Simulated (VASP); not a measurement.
Fe2Ir, 3 atoms in the cell. The structure is hexagonal, space group P6/mmm (No. 191). Conventional cell: a = 3.975 Å, b = 3.975 Å, c = 2.593 Å, α = 90.00°, β = 90.00°, γ = 120.00°. Fe (site symmetry -6m2) has 5 Fe at 2.29 to 2.59 Å and 6 Ir at 2.64 Å within 3.0 Å. Ir (site symmetry 6/mmm) has 2 Ir at 2.59 Å and 12 Fe at 2.64 Å within 3.4 Å. 

```yaml
Program: VASP 6.6.1
Task: single point
Functional: PBE
Potentials_or_basis: VASP PAW PBE potentials, release 64 (Fe, Ir)
Cutoff: 520 eV
k_mesh: 12 × 12 × 18
Occupations: gaussian, width 0.1 eV
Spin: no spin polarisation
Dipole_correction: no
Further_INCAR_settings: ALGO = Fast; EDIFF = 1e-06; NBANDS = 20
```

Potentials or basis: VASP PAW PBE potentials, release 64 (Fe, Ir).

The run is started by

```bash
$ cat potpaw_PBE.64/Fe/POTCAR potpaw_PBE.64/Ir/POTCAR > POTCAR
$ mpirun -np 1 vasp_std > vasp.out
```

Hardware: 1 thread of Intel Xeon 8481C, on a shared host.

**Question.** Estimate the wall time of this run.

**Answer.** Run time: 93 s on 1 thread of Intel Xeon 8481C, with other jobs on the host, peak memory 0.26 GiB. Counts: scf iterations 16, k points 190.
